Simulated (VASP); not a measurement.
# Ba (Pm-3m) in VASP: notebook, part 2 of 3

VASP 6.6.1. Earlier steps stand in the parts before.

### Step 4. Electric field gradients, PBE

This run uses another cell than the first one, of 61.64 Å³/atom.

Contents of INCAR:

```
SYSTEM = Ba
PREC = Accurate
ENCUT = 520
EDIFF = 1E-8
ISMEAR = -1
SIGMA = 0.05
LREAL = .False.
LASPH = .True.
NELM = 60
ALGO = Normal
ISIF = 2
LWAVE = .False.
LCHARG = .False.
GGA = PE
LEFG = .True.
NBANDS = 11
```

Contents of KPOINTS:

```
regular mesh
0
Gamma
  13 13 13
  0 0 0
```

Contents of POSCAR:

```
Ba
1.0
    3.9501679661      0.0000000000      0.0000000000
    0.0000000000      3.9501679661      0.0000000000
    0.0000000000      0.0000000000      3.9501679661
Ba
1
Direct
    0.0000000000      0.0000000000      0.0000000000
```

Potentials or basis: VASP PAW PBE potentials, release 64 (Ba_sv).

Started as:

```sh
> cat potpaw_PBE.64/Ba_sv/POTCAR > POTCAR
> mpirun -np 1 vasp_std > vasp.out
```

OUTCAR:

```text
SYSTEM = Ba
   PREC = Accurate
   ENCUT = 520
   EDIFF = 1E-8
   ISMEAR = -1
   LREAL = .False.
   LASPH = .True.
   NELM = 60
   ISIF = 2
   GGA = PE

 ion  position               nearest neighbor table
   1  0.000  0.000  0.000-

  LATTYP: Found a simple cubic cell.
 ALAT       =     3.9501679661

  Lattice vectors:

 A1 = (   3.9501679661,   0.0000000000,   0.0000000000)
 A2 = (   0.0000000000,   3.9501679661,   0.0000000000)
 A3 = (   0.0000000000,   0.0000000000,   3.9501679661)

Analysis of symmetry for initial positions (statically):
=====================================================================
 Subroutine PRICEL returns:
 Original cell was already a primitive cell.

 Routine SETGRP: Setting up the symmetry group for a
 simple cubic supercell.

 Subroutine GETGRP returns: Found 48 space group operations
 (whereof 48 operations were pure point group operations)
 out of a pool of 48 trial point group operations.

The static configuration has the point symmetry O_h .

Analysis of symmetry for dynamics (positions and initial velocities):
=====================================================================
 Subroutine PRICEL returns:
 Original cell was already a primitive cell.

 Routine SETGRP: Setting up the symmetry group for a
 simple cubic supercell.

 Subroutine GETGRP returns: Found 48 space group operations
 (whereof 48 operations were pure point group operations)
 out of a pool of 48 trial point group operations.

The dynamic configuration has the point symmetry O_h .

 Subroutine INISYM returns: Found 48 space group operations
 (whereof 48 operations are pure point group operations),
 and found     1 'primitive' translations

----------------------------------------------------------------------------------------

                                     Primitive cell

  volume of cell :      61.6377

  direct lattice vectors                    reciprocal lattice vectors
     3.950167966  0.000000000  0.000000000     0.253153792  0.000000000  0.000000000
     0.000000000  3.950167966  0.000000000     0.000000000  0.253153792  0.000000000
     0.000000000  0.000000000  3.950167966     0.000000000  0.000000000  0.253153792

  length of vectors
     3.950167966  3.950167966  3.950167966     0.253153792  0.253153792  0.253153792

  position of ions in fractional coordinates (direct lattice)
     0.000000000  0.000000000  0.000000000

  ion indices of the primitive-cell ions
   primitive index   ion index
                 1           1

----------------------------------------------------------------------------------------

 KPOINTS: regular mesh

Automatic generation of k-mesh.
 Grid dimensions read from file:
 generate k-points for:   13   13   13

 Generating k-lattice:

  Cartesian coordinates                     Fractional coordinates (reciprocal lattice)
     0.019473369  0.000000000  0.000000000     0.076923077  0.000000000  0.000000000
[... 65 lines left out ...]
   ISIF   =      2    stress and relaxation
   ISYM   =      2    0-nonsym 1-usesym 2-fastsym
   POTIM  = 0.5000    time-step for ionic-motion
   TEBEG  =    0.0;   TEEND  =   0.0 temperature during run
   PSTRESS=    0.0 pullay stress
   NELECT =      10.0000    total number of electrons
   NUPDOWN=      -1.0000    fix difference up-down
   EMIN   =  10.00;   EMAX   =-10.00  energy-range for DOS
   EFERMI =   0.00;   METHOD = LEGACY
   ISMEAR =    -1;   SIGMA  =   0.05  broadening in eV -4-tet -1-fermi 0-gaus
   EFERMI_NEDOS =   21; number of points for ismear=-14 and -15
   IALGO  =     38    algorithm
   IMIX   =      4    mixing-type and parameters
     AMIX     =   0.40;   BMIX     =  1.00
     AMIX_MAG =   1.60;   BMIX_MAG =  1.00
  volume/ion in A,a.u.               =      61.64       415.95
  Fermi-wavevector in a.u.,A,eV,Ry     =   0.892879  1.687297 10.847012  0.797233
  Thomas-Fermi vector in A             =   2.014885
   LORBIT       =      0    0 simple, 1 ext, 2 COOP (PROOUT), +10 PAW based schemes
   GGA     = PE    functional components
   LHFCALC =     F    Hartree Fock is set to
   AEXX    =    0.0000 exact exchange contribution
   IVDW    =     0    specifies the selected vdW correction
   LEPSILON=     F    determine dielectric tensor
   LRPA    =     F    only Hartree local field effects (RPA)
 non-spin polarized calculation
  energy-cutoff  :      520.00
  volume of cell :       61.64
 maximum number of plane-waves:      1691
 NGX is ok and might be reduce to    30
   NGX = 15   NGY = 15   NGZ = 15

 number of electron      10.0000000 magnetization

 number of electron       9.9999999 magnetization

 Free energy of the ion-electron system (eV)
  ---------------------------------------------------
  ext. energy  EPLUGINS =         0.00000000
  ---------------------------------------------------
  free energy    TOTEN  =        -1.60153623 eV

  energy without entropy =       -1.59681786  energy(sigma->0) =       -1.59917704

 E-fermi :   1.6424     XC(G=0):  -7.4629

 val. band max:        1.5862320014   @ k =   0.4615   0.4615   0.4615
 cond. band min:       1.6515061883   @ k =   0.4615   0.4615   0.4615
 fundamental gap:      0.0652741870
 Fermi energy:         1.6423686266

 k-point     1 :       0.0000    0.0000    0.0000
  band No.  band energies     occupation
      1     -27.5181      2.00000
      2     -12.3537      2.00000
      3     -12.3537      2.00000
      4     -12.3537      2.00000
      5      -0.9303      2.00000
      6       1.6918      0.54266
      7       1.6918      0.54266
      8       6.5010      0.00000
      9       6.5010      0.00000
     10       6.5010      0.00000
     11       9.2416      0.00000
[... 309 lines left out ...]
 k-point    24 :       0.3846    0.3077    0.0000
  band No.  band energies     occupation
      1     -27.4279      2.00000
      2     -12.9120      2.00000
      3     -12.7650      2.00000
      4     -12.2532      2.00000
      5       1.0970      1.99996
      6       1.9508      0.00418
      7       3.8567      0.00000
      8       4.4366      0.00000
      9       4.7495      0.00000
     10       5.1953      0.00000
     11       7.9389      0.00000

 [... further k-points ...]
[... 5 lines left out ...]
  --------------------------------------------------------------------------------------
  -------------------------------------------------------------------------------------
  Total        0.0437253      0.0437253      0.0437253      0.0000000      0.0000000     -0.0000000
  in kB        1.1365718      1.1365718      1.1365718      0.0000000      0.0000000     -0.0000000
  external PRESSURE =       1.1365718 kB  Pullay stress =       0.0000000 kB

 VOLUME and BASIS-vectors are now :
 -----------------------------------------------------------------------------
  energy-cutoff  :      520.00
  volume of cell :       61.64
      direct lattice vectors                 reciprocal lattice vectors
     3.950167966  0.000000000  0.000000000     0.253153792  0.000000000  0.000000000
     0.000000000  3.950167966  0.000000000     0.000000000  0.253153792  0.000000000
     0.000000000  0.000000000  3.950167966     0.000000000  0.000000000  0.253153792

 POSITION                                       TOTAL-FORCE (eV/Angst)
 -----------------------------------------------------------------------------------
      0.00000      0.00000      0.00000         0.000000      0.000000      0.000000
 -----------------------------------------------------------------------------------
    total drift:                                0.000000      0.000000     -0.000000

  FREE ENERGIE OF THE ION-ELECTRON SYSTEM (eV)
  ---------------------------------------------------
  free  energy   TOTEN  =        -1.6015362332 eV

  energy  without entropy=       -1.5968178556  energy(sigma->0) =       -1.59917704

 Electric field gradients (V/A^2)
---------------------------------------------------------------------
 ion       V_xx      V_yy      V_zz      V_xy      V_xz      V_yz
---------------------------------------------------------------------
   1       0.000     0.000    -0.000    -0.000     0.000    -0.000
---------------------------------------------------------------------

 Electric field gradients after diagonalization (V/A^2)
 (convention: |V_zz| > |V_xx| > |V_yy|)
----------------------------------------------------------------------
 ion       V_xx      V_yy      V_zz     asymmetry (V_yy - V_xx)/ V_zz
----------------------------------------------------------------------
   1       0.000    -0.000     0.000      -0.938
----------------------------------------------------------------------

           NMR quadrupolar parameters

 Cq : quadrupolar parameter    Cq=e*Q*V_zz/h
 eta: asymmetry parameters     (V_yy - V_xx)/ V_zz
 Q  : nuclear electric quadrupole moment in mb (millibarn)
----------------------------------------------------------------------
 ion       Cq(MHz)       eta       Q (mb)
----------------------------------------------------------------------
   1       0.000      -0.938       1.000
----------------------------------------------------------------------
```

OSZICAR:

```text
N       E                     dE             d eps       ncg     rms          rms(c)
DAV:   1     0.547916827688E+02    0.54792E+02   -0.42517E+03  1848   0.754E+02
DAV:   2     0.112580833668E+01   -0.53666E+02   -0.52290E+02  2216   0.138E+02
DAV:   3    -0.151510632043E+01   -0.26409E+01   -0.26295E+01  2410   0.313E+01
DAV:   4    -0.159870439621E+01   -0.83598E-01   -0.83481E-01  2348   0.495E+00
DAV:   5    -0.160121685243E+01   -0.25125E-02   -0.25123E-02  2571   0.675E-01    0.189E+00
DAV:   6    -0.160049941839E+01    0.71743E-03   -0.71685E-03  2323   0.696E-01    0.111E+00
DAV:   7    -0.160119293184E+01   -0.69351E-03   -0.14722E-02  2247   0.110E+00    0.709E-02
DAV:   8    -0.160153726198E+01   -0.34433E-03   -0.58583E-04  2349   0.186E-01    0.317E-02
DAV:   9    -0.160153799956E+01   -0.73758E-06   -0.13606E-05  2269   0.273E-02    0.345E-03
DAV:  10    -0.160153643505E+01    0.15645E-05   -0.12260E-06  2651   0.856E-03    0.103E-03
DAV:  11    -0.160153605095E+01    0.38410E-06   -0.69665E-08  2498   0.177E-03    0.436E-04
DAV:  12    -0.160153622651E+01   -0.17556E-06   -0.98339E-09  1832   0.630E-04    0.474E-05
DAV:  13    -0.160153623867E+01   -0.12155E-07   -0.10989E-09  1155   0.208E-04    0.267E-05
DAV:  14    -0.160153623322E+01    0.54472E-08   -0.25939E-10  1086   0.855E-05
   1 F= -.16015362E+01 E0= -.15991770E+01  d E =-.471838E-02
```

stdout:

```text
POSCAR found type information on POSCAR Ba
 POSCAR found :  1 types and       1 ions
 scaLAPACK will be used
 LDA part: xc-table for (Slater+PW92), standard interpolation
 POSCAR, INCAR and KPOINTS ok, starting setup
 FFT: planning ... GRIDC
 FFT: planning ... GRID_SOFT
 FFT: planning ... GRID
 WAVECAR not read
 entering main loop
ion   1
```

Run time: 44 s. Hardware: 1 thread of Intel Xeon Platinum 8259CL at 2.50GHz (Skylake/Cascade Lake), shared host; peak memory 0.2 GiB.

What came out:

```yaml
Free_energy: -1.6015 eV
Pressure: 0.1 GPa
Largest_electric_field_gradient_by_atom: zero within the noise of the run
```

Levels at points of the mesh, in eV from the Fermi level:
| k point | band 1 | band 2 | band 3 | band 4 | band 5 | band 6 | band 7 | band 8 | band 9 | band 10 |
| --- | --- | --- | --- | --- | --- | --- | --- | --- | --- | --- |
| (0.00, 0.00, 0.00) | -29.16 | -14.00 | -14.00 | -14.00 | -2.57 | 0.05 | 0.05 | 4.86 | 4.86 | 4.86 |

Caveat: spin-orbit coupling is left out, which moves the levels of the heavy elements.

### Step 5. Electric field gradients, PBE

This run uses another cell than the first one, of 61.64 Å³/atom.

Contents of INCAR:

```
PREC = Accurate
ENCUT = 520
EDIFF = 1E-8
ISMEAR = -1
SIGMA = 0.05
LREAL = False
LASPH = True
NELM = 80
ALGO = Normal
ISIF = 2
LWAVE = False
LCHARG = False
GGA = PE
LEFG = True
NBANDS = 11
```

Contents of KPOINTS:

```
regular mesh
0
Gamma
  13 13 13
```

POSCAR is that of step 4.

Potentials or basis: VASP PAW PBE potentials, release 64 (Ba_sv).

Started as:

```sh
> cat potpaw_PBE.64/Ba_sv/POTCAR > POTCAR
> mpirun -np 1 vasp_std > vasp.out
```

OUTCAR:

```text
PREC = Accurate
   ENCUT = 520
   EDIFF = 1E-8
   ISMEAR = -1
   LREAL = False
   LASPH = True
   NELM = 80
   ISIF = 2
   GGA = PE

 ion  position               nearest neighbor table
   1  0.000  0.000  0.000-

  LATTYP: Found a simple cubic cell.
 ALAT       =     3.9501679661

  Lattice vectors:

 A1 = (   3.9501679661,   0.0000000000,   0.0000000000)
 A2 = (   0.0000000000,   3.9501679661,   0.0000000000)
 A3 = (   0.0000000000,   0.0000000000,   3.9501679661)

Analysis of symmetry for initial positions (statically):
=====================================================================
 Subroutine PRICEL returns:
 Original cell was already a primitive cell.

 Routine SETGRP: Setting up the symmetry group for a
 simple cubic supercell.

 Subroutine GETGRP returns: Found 48 space group operations
 (whereof 48 operations were pure point group operations)
 out of a pool of 48 trial point group operations.

The static configuration has the point symmetry O_h .

Analysis of symmetry for dynamics (positions and initial velocities):
=====================================================================
 Subroutine PRICEL returns:
 Original cell was already a primitive cell.

 Routine SETGRP: Setting up the symmetry group for a
 simple cubic supercell.

 Subroutine GETGRP returns: Found 48 space group operations
 (whereof 48 operations were pure point group operations)
 out of a pool of 48 trial point group operations.

The dynamic configuration has the point symmetry O_h .

[... 150 lines left out ...]
 fundamental gap:      0.0652741870
 Fermi energy:         1.6423686266

 k-point     1 :       0.0000    0.0000    0.0000
  band No.  band energies     occupation
      1     -27.5181      2.00000
      2     -12.3537      2.00000
      3     -12.3537      2.00000
      4     -12.3537      2.00000
      5      -0.9303      2.00000
      6       1.6918      0.54266
      7       1.6918      0.54266
      8       6.5010      0.00000
      9       6.5010      0.00000
     10       6.5010      0.00000
     11       9.2416      0.00000
[... 309 lines left out ...]
 k-point    24 :       0.3846    0.3077    0.0000
  band No.  band energies     occupation
      1     -27.4279      2.00000
      2     -12.9120      2.00000
      3     -12.7650      2.00000
      4     -12.2532      2.00000
      5       1.0970      1.99996
      6       1.9508      0.00418
      7       3.8567      0.00000
      8       4.4366      0.00000
      9       4.7495      0.00000
     10       5.1953      0.00000
     11       7.9389      0.00000

 [... further k-points ...]
[... 5 lines left out ...]
  --------------------------------------------------------------------------------------
  -------------------------------------------------------------------------------------
  Total        0.0437253      0.0437253      0.0437253      0.0000000      0.0000000     -0.0000000
  in kB        1.1365718      1.1365718      1.1365718      0.0000000      0.0000000     -0.0000000
  external PRESSURE =       1.1365718 kB  Pullay stress =       0.0000000 kB

 VOLUME and BASIS-vectors are now :
 -----------------------------------------------------------------------------
  energy-cutoff  :      520.00
  volume of cell :       61.64
      direct lattice vectors                 reciprocal lattice vectors
     3.950167966  0.000000000  0.000000000     0.253153792  0.000000000  0.000000000
     0.000000000  3.950167966  0.000000000     0.000000000  0.253153792  0.000000000
     0.000000000  0.000000000  3.950167966     0.000000000  0.000000000  0.253153792

 POSITION                                       TOTAL-FORCE (eV/Angst)
 -----------------------------------------------------------------------------------
      0.00000      0.00000      0.00000         0.000000      0.000000      0.000000
 -----------------------------------------------------------------------------------
    total drift:                                0.000000      0.000000     -0.000000

  FREE ENERGIE OF THE ION-ELECTRON SYSTEM (eV)
  ---------------------------------------------------
  free  energy   TOTEN  =        -1.6015362332 eV

  energy  without entropy=       -1.5968178556  energy(sigma->0) =       -1.59917704

 Electric field gradients (V/A^2)
---------------------------------------------------------------------
 ion       V_xx      V_yy      V_zz      V_xy      V_xz      V_yz
---------------------------------------------------------------------
   1       0.000     0.000    -0.000    -0.000     0.000    -0.000
---------------------------------------------------------------------

 Electric field gradients after diagonalization (V/A^2)
 (convention: |V_zz| > |V_xx| > |V_yy|)
----------------------------------------------------------------------
 ion       V_xx      V_yy      V_zz     asymmetry (V_yy - V_xx)/ V_zz
----------------------------------------------------------------------
   1       0.000    -0.000     0.000      -0.938
----------------------------------------------------------------------

           NMR quadrupolar parameters

 Cq : quadrupolar parameter    Cq=e*Q*V_zz/h
 eta: asymmetry parameters     (V_yy - V_xx)/ V_zz
 Q  : nuclear electric quadrupole moment in mb (millibarn)
----------------------------------------------------------------------
 ion       Cq(MHz)       eta       Q (mb)
----------------------------------------------------------------------
   1       0.000      -0.938       1.000
----------------------------------------------------------------------
```

OSZICAR:

```text
N       E                     dE             d eps       ncg     rms          rms(c)
DAV:   1     0.547916827688E+02    0.54792E+02   -0.42517E+03  1848   0.754E+02
DAV:   2     0.112580833668E+01   -0.53666E+02   -0.52290E+02  2216   0.138E+02
DAV:   3    -0.151510632043E+01   -0.26409E+01   -0.26295E+01  2410   0.313E+01
DAV:   4    -0.159870439621E+01   -0.83598E-01   -0.83481E-01  2348   0.495E+00
DAV:   5    -0.160121685243E+01   -0.25125E-02   -0.25123E-02  2571   0.675E-01    0.189E+00
DAV:   6    -0.160049941839E+01    0.71743E-03   -0.71685E-03  2323   0.696E-01    0.111E+00
DAV:   7    -0.160119293184E+01   -0.69351E-03   -0.14722E-02  2247   0.110E+00    0.709E-02
DAV:   8    -0.160153726198E+01   -0.34433E-03   -0.58583E-04  2349   0.186E-01    0.317E-02
DAV:   9    -0.160153799956E+01   -0.73758E-06   -0.13606E-05  2269   0.273E-02    0.345E-03
DAV:  10    -0.160153643505E+01    0.15645E-05   -0.12260E-06  2651   0.856E-03    0.103E-03
DAV:  11    -0.160153605095E+01    0.38410E-06   -0.69665E-08  2498   0.177E-03    0.436E-04
DAV:  12    -0.160153622651E+01   -0.17556E-06   -0.98339E-09  1832   0.630E-04    0.474E-05
DAV:  13    -0.160153623867E+01   -0.12155E-07   -0.10989E-09  1155   0.208E-04    0.267E-05
DAV:  14    -0.160153623322E+01    0.54472E-08   -0.25939E-10  1086   0.855E-05
   1 F= -.16015362E+01 E0= -.15991770E+01  d E =-.471838E-02
```

Run time: 44 s. Hardware: 1 thread of Intel Xeon Platinum 8259CL at 2.50GHz (Skylake/Cascade Lake), shared host; peak memory 0.2 GiB.

Results:

| Item | Value |
| --- | --- |
| Free energy | -1.6015 eV |
| Pressure | 0.1 GPa |
| Largest electric field gradient by atom | zero within the noise of the run |

Levels at points of the mesh, in eV from the Fermi level:
| k point | band 3 | band 4 | band 5 | band 6 | band 7 | band 8 |
| --- | --- | --- | --- | --- | --- | --- |
| (0.00, 0.00, 0.00) | -14.00 | -14.00 | -2.57 | 0.05 | 0.05 | 4.86 |

Caveat: spin-orbit coupling is left out, which moves the levels of the heavy elements.

(Continued in part 3 of 3.)
